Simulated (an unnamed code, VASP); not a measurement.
**CaSe in VASP and in the unnamed code**

The input INCAR:

```
SYSTEM = CaSe
  PREC = Accurate
  ENCUT = 520
  EDIFF = 1E-8
  ISMEAR = -1
  SIGMA = 0.03
  LREAL = .FALSE.
  LASPH = .TRUE.
  NELM = 60
  ALGO = Normal
  ISIF = 2
  LWAVE = .FALSE.
  LCHARG = .FALSE.
  GGA = CA
  LEFG = .TRUE.
  NBANDS = 15
```

KPOINTS

```
regular mesh
0
G
  9 9 9
  0 0 0
```

File POSCAR:

```
CaSe
1.0
    0.0000000000      2.9852016162      2.9405357242
    2.9852016162      0.0000000000      2.9405357242
    2.9852016162      2.9852016162      0.0000000000
Ca Se
1 1
Direct
    0.0000000000      0.0000000000      0.0000000000
    0.5000000000      0.5000000000      0.5000000000
```

Input for the unnamed code:

```yaml
crystal:
  lattice:
    - [0.0, 2.9852016162, 2.9405357242]
    - [2.9852016162, 0.0, 2.9405357242]
    - [2.9852016162, 2.9852016162, 0.0]
  atoms:
    - { symbol: Ca, position: [0.0, 0.0, 0.0] }
    - { symbol: Se, position: [0.5, 0.5, 0.5] }
kpoints:
  mp_grid: { grid: [9, 9, 9] }
scf:
  occupations: { method: fermi_dirac, width: 0.03 }
hamiltonian:
  xc: lda
  pseudopotentials: { kind: all_electron, datasets: crystal }
output:
  forces: true
  stress: true
  eigenvalues: true
  efg: { contact_densities: true }
```

Change from the starting cell: z stretched by -1 % at fixed volume, crystal datasets.

Alike in both runs: task electric field gradients; functional LDA; k mesh 9 × 9 × 9; occupations fermi-dirac, width 0.03 eV; no spin polarisation.

|  | VASP | unnamed code |
| --- | --- | --- |
| version | VASP 6.6.1 | unnamed code |
| potentials or method | VASP PAW LDA potentials, release 64 (Ca_sv, Se), cutoff 520 eV | all-electron PAW with datasets made for the crystal, scalar-relativistic |

|  | VASP | unnamed code | unnamed code less VASP |
| --- | --- | --- | --- |
| gap on the k mesh at the Fermi level (eV) | 1.92 | 1.94 | +0.016 |
| pressure (GPa) | -3.5 | -3.7 | -0.21 |
| traceless stress, the component that is largest in VASP (GPa) | 0.81 | 0.79 | -0.021 |
| size of Vzz on the site where it differs most (V/Å²) | 5.2 | 5.0 | -0.24 |

LDA's correlation is that of Perdew and Zunger in VASP and of Perdew and Wang (1992) in the unnamed code. The unnamed code ran all-electron here, and VASP with PAW potentials.

How long it took:

- unnamed code: 7.8 s of wall time on 1 thread of an Arm Neoverse V1, started by `dft run input.yaml --threads 1 --pin off --max-ram 2048MiB --backend cpu --events-out ev --progress --plain --runs-dir out`.

Each run was timed once on a shared host, so it is rough. A run may also have computed things that aren't shown. The unnamed code was a development build. These times show the scale of the cost.
